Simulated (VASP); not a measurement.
# K (P1) in VASP: a series of runs

K is run at these levels: PBE; tasks: single point.

All numbers are computed with VASP 6.6.1; they aren't measurements. Logs are shortened: lines on timing, memory, paths and dates and some standing lists are left out, and cuts for length are marked.

### Step 1. The cell of the first run

The typed cell holds 3 atoms: a = 4.637 Å, b = 6.938 Å, c = 7.913 Å, α = 116.17°, β = 102.80°, γ = 89.86°.

### Step 2. Single point, PBE

The input, INCAR:

```
PREC     = Accurate       # precision mode
ENCUT    = 520            # plane-wave cutoff, eV
EDIFF    = 1E-6           # SCF threshold, eV
ISMEAR   = 0              # smearing method
SIGMA    = 0.1            # smearing width, eV
LREAL    = F              # projectors in reciprocal space
LASPH    = T              # aspherical terms in the spheres
NELM     = 80             # most SCF steps
ALGO     = Fast           # electronic algorithm
ISIF     = 2              # what is computed and relaxed
LWAVE    = F              # write WAVECAR
LCHARG   = F              # write CHGCAR
GGA      = PE             # functional
NBANDS   = 20             # bands
```

The input, KPOINTS:

```
regular mesh
0
Gamma
  12 8 8
```

The input, POSCAR:

```
K
1.0
    4.6326088813      0.1878171889      0.0387619112
   -0.2639890055      6.9324522992      0.0395438496
   -1.6659774967     -3.5955686754      6.8491427282
K
3
Direct
    0.4854494799      0.2551442601      0.4648966450
    0.8235910852      0.5888618854      0.1315929072
    0.1528578993      0.9217473212      0.7980106608
```

Potentials or basis: VASP PAW PBE potentials, release 64 (K_sv).

On the command line:

```
> cat potpaw_PBE.64/K_sv/POTCAR > POTCAR
> mpirun -np 1 vasp_std > vasp.out
```

OUTCAR:

```text
PREC = Accurate
   ENCUT = 520
   EDIFF = 1E-6
   ISMEAR = 0
   LREAL = F
   LASPH = T
   NELM = 80
   ISIF = 2
   GGA = PE

 ion  position               nearest neighbor table
   1  0.485  0.255  0.465-
   2  0.824  0.589  0.132-
   3  0.153  0.922  0.798-

  LATTYP: Found a triclinic cell.
 ALAT       =     7.9129230522
 B/A-ratio  =     0.8767416928
 C/A-ratio  =     0.5859499198
 COS(alpha) =     0.0025059696
 COS(beta)  =     0.2215288991
 COS(gamma) =     0.4411104093

  Lattice vectors:

 A1 = (   1.6659774967,   3.5955686754,  -6.8491427282)
 A2 = (  -0.2639890055,   6.9324522992,   0.0395438496)
 A3 = (   4.6326088813,   0.1878171889,   0.0387619112)

Analysis of symmetry for initial positions (statically):
=====================================================================
 Subroutine PRICEL returns:
 Original cell was already a primitive cell.

 Routine SETGRP: Setting up the symmetry group for a
 triclinic supercell.

 Subroutine GETGRP returns: Found  1 space group operations
 (whereof  1 operations were pure point group operations)
 out of a pool of  2 trial point group operations.

The static configuration has the point symmetry C_1 .

Analysis of symmetry for dynamics (positions and initial velocities):
=====================================================================
 Subroutine PRICEL returns:
 Original cell was already a primitive cell.

 Routine SETGRP: Setting up the symmetry group for a
 triclinic supercell.

 Subroutine GETGRP returns: Found  1 space group operations
 (whereof  1 operations were pure point group operations)
 out of a pool of  2 trial point group operations.

The dynamic configuration has the point symmetry C_1 .

 Subroutine INISYM returns: Found  1 space group operations
 (whereof  1 operations are pure point group operations),
 and found     1 'primitive' translations

----------------------------------------------------------------------------------------

                                     Primitive cell

  volume of cell :     221.4329

  direct lattice vectors                    reciprocal lattice vectors
     4.632608881  0.187817189  0.038761911     0.215069829  0.007867933  0.056443734
    -0.263989005  6.932452299  0.039543850    -0.006438780  0.143582885  0.073810005
    -1.665977497 -3.595568675  6.849142728    -0.001179988 -0.000873510  0.145258092

  length of vectors
     4.636576628  6.937589552  7.912923052     0.222492316  0.161571717  0.145265511

  position of ions in fractional coordinates (direct lattice)
     0.485449480  0.255144260  0.464896645
     0.823591085  0.588861885  0.131592907
     0.152857899  0.921747321  0.798010661

  ion indices of the primitive-cell ions
   primitive index   ion index
                 1           1
                 2           2
                 3           3

----------------------------------------------------------------------------------------

 KPOINTS: regular mesh

Automatic generation of k-mesh.
 Grid dimensions read from file:
 generate k-points for:   12    8    8

 Generating k-lattice:

  Cartesian coordinates                     Fractional coordinates (reciprocal lattice)
     0.017922486  0.000655661  0.004703644     0.083333333 -0.000000000  0.000000000
    -0.000804848  0.017947861  0.009226251    -0.000000000  0.125000000  0.000000000
    -0.000147498 -0.000109189  0.018157261     0.000000000  0.000000000  0.125000000

  Length of vectors
     0.018541026  0.020196465  0.018158189

  Shift w.r.t. Gamma in fractional coordinates (k-lattice)
     0.000000000  0.000000000  0.000000000

 Subroutine IBZKPT returns following result:
 ===========================================

 Found    388 irreducible k-points:

 Following reciprocal coordinates:
            Coordinates               Weight
  0.000000  0.000000  0.000000      1.000000
  0.083333 -0.000000 -0.000000      2.000000
  0.166667 -0.000000 -0.000000      2.000000
  0.250000 -0.000000 -0.000000      2.000000
  0.333333 -0.000000  0.000000      2.000000
  0.416667 -0.000000 -0.000000      2.000000
[... 16 lines left out ...]
  0.250000  0.250000 -0.000000      2.000000
  0.333333  0.250000  0.000000      2.000000
 [... further k-points ...]
   k-points           NKPTS =    388   k-points in BZ     NKDIM =    388   number of bands    NBANDS=     20
   number of dos      NEDOS =    301   number of ions     NIONS =      3
   total plane-waves  NPLWV = 116640
   dimension x,y,z NGX =    36 NGY =   54 NGZ =   60
   dimension x,y,z NGXF=    72 NGYF=  108 NGZF=  120
   ions per type =               3
   NGX,Y,Z   is equivalent  to a cutoff of  12.91, 12.94, 12.61 a.u.
   NGXF,Y,Z  is equivalent  to a cutoff of  25.82, 25.88, 25.21 a.u.
 SYSTEM =  unknown system
   PREC   = accura    normal or accurate (medium, high low for compatibility)
   ISTART =      0    job   : 0-new  1-cont  2-samecut
   ICHARG =      2    charge: 1-file 2-atom 10-const
   ISPIN  =      1    spin polarized calculation?
   LNONCOLLINEAR =      F non collinear calculations
   LSORBIT =      F    spin-orbit coupling
   LASPH  =      T    aspherical Exc in radial PAW
   ENCUT  =  520.0 eV  38.22 Ry    6.18 a.u.   8.62 12.90 14.71*2*pi/ulx,y,z
   NELM   =     80;   NELMIN=  2; NELMDL= -5     # of ELM steps
   EDIFF  = 0.1E-05   stopping-criterion for ELM
   LREAL  =      F    real-space projection
   EDIFFG = 0.1E-04   stopping-criterion for IOM
   NSW    =      0    number of steps for IOM
   IBRION =     -1    ionic relax: 0-MD 1-quasi-New 2-CG
   NFREE  =      0    steps in history (QN), initial steepest desc. (CG)
   ISIF   =      2    stress and relaxation
   ISYM   =      2    0-nonsym 1-usesym 2-fastsym
   POTIM  = 0.5000    time-step for ionic-motion
   TEBEG  =    0.0;   TEEND  =   0.0 temperature during run
   PSTRESS=    0.0 pullay stress
   NELECT =      27.0000    total number of electrons
   NUPDOWN=      -1.0000    fix difference up-down
   EMIN   =  10.00;   EMAX   =-10.00  energy-range for DOS
   EFERMI =   0.00;   METHOD = LEGACY
   ISMEAR =     0;   SIGMA  =   0.10  broadening in eV -4-tet -1-fermi 0-gaus
   EFERMI_NEDOS =   21; number of points for ismear=-14 and -15
   IALGO  =     68    algorithm
   IMIX   =      4    mixing-type and parameters
     AMIX     =   0.40;   BMIX     =  1.00
     AMIX_MAG =   1.60;   BMIX_MAG =  1.00
  volume/ion in A,a.u.               =      73.81       498.10
  Fermi-wavevector in a.u.,A,eV,Ry     =   0.811799  1.534078  8.966487  0.659018
  Thomas-Fermi vector in A             =   1.921225
   LORBIT       =      0    0 simple, 1 ext, 2 COOP (PROOUT), +10 PAW based schemes
   GGA     = PE    functional components
   LHFCALC =     F    Hartree Fock is set to
   AEXX    =    0.0000 exact exchange contribution
   IVDW    =     0    specifies the selected vdW correction
   LEPSILON=     F    determine dielectric tensor
   LRPA    =     F    only Hartree local field effects (RPA)
 non-spin polarized calculation
 RMM-DIIS sequential band-by-band and
 Gauss-broadening in eV      SIGMA  =   0.10
  energy-cutoff  :      520.00
  volume of cell :      221.43
 maximum number of plane-waves:      5984
   NGX = 17   NGY = 25   NGZ = 29

 number of electron      26.9999999 magnetization

 Free energy of the ion-electron system (eV)
  ---------------------------------------------------
  ext. energy  EPLUGINS =         0.00000000
  ---------------------------------------------------
  free energy    TOTEN  =        -3.14656886 eV

  energy without entropy =       -3.13501814  energy(sigma->0) =       -3.14079350

 E-fermi :  -0.1287     XC(G=0):  -5.6422

 val. band max:       -0.1293278137   @ k =   0.5000   0.2500   0.2500
 cond. band min:      -0.1272333635   @ k =   0.5000   0.0000   0.5000
 fundamental gap:      0.0020944502
 Fermi energy:        -0.1287473767

 k-point     1 :       0.0000    0.0000    0.0000
  band No.  band energies     occupation
      1     -32.2591      2.00000
      2     -32.2549      2.00000
      3     -32.2543      2.00000
      4     -15.7572      2.00000
      5     -15.7564      2.00000
      6     -15.7524      2.00000
[... 12 lines left out ...]
     19       1.5874      0.00000
     20       3.9809      0.00000

 k-point     2 :       0.0833   -0.0000   -0.0000
  band No.  band energies     occupation
      1     -32.2589      2.00000
      2     -32.2548      2.00000
      3     -32.2543      2.00000
      4     -15.7596      2.00000
      5     -15.7533      2.00000
      6     -15.7522      2.00000
[... 12 lines left out ...]
     19       1.7323      0.00000
     20       3.7780      0.00000

 k-point     3 :       0.1667   -0.0000   -0.0000
  band No.  band energies     occupation
      1     -32.2584      2.00000
      2     -32.2547      2.00000
      3     -32.2540      2.00000
      4     -15.7619      2.00000
      5     -15.7507      2.00000
      6     -15.7494      2.00000
[... 12 lines left out ...]
     19       1.9485      0.00000
     20       3.1510      0.00000

 k-point     4 :       0.2500   -0.0000   -0.0000
  band No.  band energies     occupation
      1     -32.2577      2.00000
      2     -32.2546      2.00000
      3     -32.2537      2.00000
      4     -15.7644      2.00000
      5     -15.7484      2.00000
      6     -15.7475      2.00000
[... 12 lines left out ...]
     19       2.1120      0.00000
     20       2.8791      0.00000

 k-point     5 :       0.3333   -0.0000    0.0000
  band No.  band energies     occupation
      1     -32.2568      2.00000
      2     -32.2546      2.00000
      3     -32.2534      2.00000
      4     -15.7676      2.00000
      5     -15.7544      2.00000
      6     -15.7454      2.00000
[... 12 lines left out ...]
     19       2.0393      0.00000
     20       2.6979      0.00000
[... 353 lines left out ...]
      6     -15.7352      2.00000
[... 12 lines left out ...]
     19       3.0217      0.00000
     20       3.3638      0.00000

 k-point    22 :       0.1667    0.2500    0.0000
  band No.  band energies     occupation
      1     -32.2576      2.00000
      2     -32.2551      2.00000
      3     -32.2545      2.00000
      4     -15.7695      2.00000
      5     -15.7594      2.00000
      6     -15.7356      2.00000
[... 12 lines left out ...]
     19       3.0547      0.00000
     20       3.1149      0.00000

 k-point    23 :       0.2500    0.2500   -0.0000
  band No.  band energies     occupation
      1     -32.2569      2.00000
      2     -32.2550      2.00000
      3     -32.2541      2.00000
      4     -15.7675      2.00000
      5     -15.7593      2.00000
      6     -15.7411      2.00000
[... 12 lines left out ...]
     19       2.7353      0.00000
     20       2.8310      0.00000

 k-point    24 :       0.3333    0.2500    0.0000
  band No.  band energies     occupation
      1     -32.2562      2.00000
      2     -32.2549      2.00000
      3     -32.2538      2.00000
      4     -15.7660      2.00000
      5     -15.7632      2.00000
      6     -15.7517      2.00000
[... 12 lines left out ...]
     19       2.4639      0.00000
     20       2.4757      0.00000

 [... further k-points ...]

------------------------ aborting loop because EDIFF is reached ----------------------------------------

  FORCE on cell =-STRESS in cart. coord.  units (eV):
  Direction    XX          YY          ZZ          XY          YZ          ZX
  --------------------------------------------------------------------------------------
  -------------------------------------------------------------------------------------
  Total       -0.0114218     -0.0401599      0.0393816     -0.0073560      0.0091898     -0.0015102
  in kB       -0.0826423     -0.2905772      0.2849458     -0.0532241      0.0664925     -0.0109274
  external PRESSURE =      -0.0294246 kB  Pullay stress =       0.0000000 kB

 VOLUME and BASIS-vectors are now :
 -----------------------------------------------------------------------------
  energy-cutoff  :      520.00
  volume of cell :      221.43
      direct lattice vectors                 reciprocal lattice vectors
     4.632608881  0.187817189  0.038761911     0.215069829  0.007867933  0.056443734
    -0.263989005  6.932452299  0.039543850    -0.006438780  0.143582885  0.073810005
    -1.665977497 -3.595568675  6.849142728    -0.001179988 -0.000873510  0.145258092

 POSITION                                       TOTAL-FORCE (eV/Angst)
 -----------------------------------------------------------------------------------
      1.40703      0.18838      3.21305         0.001717      0.000644     -0.000265
      3.44069      3.76379      0.95651        -0.002750     -0.001077     -0.000311
     -0.86467      3.54938      5.50806         0.001033      0.000432      0.000576
 -----------------------------------------------------------------------------------
    total drift:                                0.000278      0.000237      0.000053

  FREE ENERGIE OF THE ION-ELECTRON SYSTEM (eV)
  ---------------------------------------------------
  free  energy   TOTEN  =        -3.1465688589 eV

  energy  without entropy=       -3.1350181391  energy(sigma->0) =       -3.14079350
```

It took 32 min on 1 thread of Intel Xeon Platinum 8375C at 2.90GHz (Ice Lake), shared host; peak memory 1.3 GiB.

What came out:

```
Free energy : -3.1466 eV
Pressure    : 0.0 GPa
```

Forces on the atoms (eV/Å):
```
K    0.002  0.001  0.000
K   -0.003 -0.001  0.000
K    0.001  0.000  0.001
```

Levels at points of the mesh, in eV from the Fermi level:
```tsv
k point	band 11	band 12	band 13	band 14	band 15	band 16
(0.00, 0.00, 0.00)	-15.58	-15.58	-2.15	0.95	0.95	1.50
(0.50, 0.00, 0.00)	-15.60	-15.60	-0.18	-0.18	1.14	1.84
(0.00, 0.50, 0.00)	-15.59	-15.59	-1.07	-1.07	0.34	0.57
(0.50, 0.50, 0.00)	-15.59	-15.59	0.33	0.56	0.92	0.92
(0.00, 0.00, 0.50)	-15.58	-15.58	-1.27	-1.27	0.75	1.11
(0.50, 0.00, 0.50)	-15.60	-15.60	0.00	0.00	0.83	1.24
(0.00, 0.50, 0.50)	-15.59	-15.59	-1.07	-1.07	0.35	0.58
(0.50, 0.50, 0.50)	-15.59	-15.59	0.32	0.54	0.92	0.92
```

### Step 3. Single point, PBE

The input, INCAR:

```
SYSTEM = K
PREC = Accurate ; ENCUT = 520
EDIFF = 1E-6 ; ISMEAR = 0
SIGMA = 0.1 ; LREAL = .False.
LASPH = .True. ; NELM = 100
ALGO = Fast ; ISIF = 2
LWAVE = .False. ; LCHARG = .False.
GGA = PE ; NBANDS = 36
```

The input, KPOINTS:

```
Automatic mesh
0
Gamma
  6 6 6
  0 0 0
```

The input, POSCAR:

```
K
1.0
    6.8043000854     -0.1802623410      0.1827814839
   -3.2576869039      7.5871900557     -0.1915948928
   -0.2662788142     -3.4186185184      8.7185802250
K
6
Direct
    0.4576201989      0.7518686684      0.4064655848
    0.1242843574      0.0850261277      0.2396046019
    0.7909464087      0.4183306439      0.5737238582
    0.1238371687      0.0848129420      0.7397565739
    0.4573846968      0.7515888869      0.9065937057
    0.7911593421      0.4182708294      0.0735985674
```

Potentials or basis: VASP PAW PBE potentials, release 64 (K_sv).

On the command line:

```
> cat potpaw_PBE.64/K_sv/POTCAR > POTCAR
> mpirun -np 1 vasp_std > vasp.out
```

Wall time 72 min (1 thread of Intel Xeon Platinum 8375C at 2.90GHz (Ice Lake), shared host); peak memory 1.4 GiB.

The run converged. Its results:

* Free energy: -6.3001 eV
* Pressure: 0.0 GPa
* Band gap on the k mesh: zero (band 27 reaches 0.46 eV, above the bottom of band 28 at -0.59 eV)

Levels at points of the mesh, in eV from the Fermi level:
```tsv
k point	band 25	band 26	band 27	band 28	band 29	band 30
(0.00, 0.00, 0.00)	-2.17	-0.07	-0.07	0.80	0.89	0.89
(0.50, 0.00, 0.00)	-1.06	-1.06	0.31	0.31	0.53	0.54
(0.00, 0.50, 0.00)	-1.30	-1.30	-0.23	-0.23	0.80	1.06
(0.50, 0.50, 0.00)	-1.07	-1.07	0.28	0.34	0.51	0.56
(0.00, 0.00, 0.50)	-1.61	-1.61	0.54	0.54	1.40	1.40
(0.50, 0.00, 0.50)	-0.78	-0.78	-0.32	-0.32	0.24	0.24
(0.00, 0.50, 0.50)	-1.27	-1.27	-0.31	-0.31	1.20	1.20
(0.50, 0.50, 0.50)	-0.80	-0.80	-0.32	-0.32	0.27	0.27
```
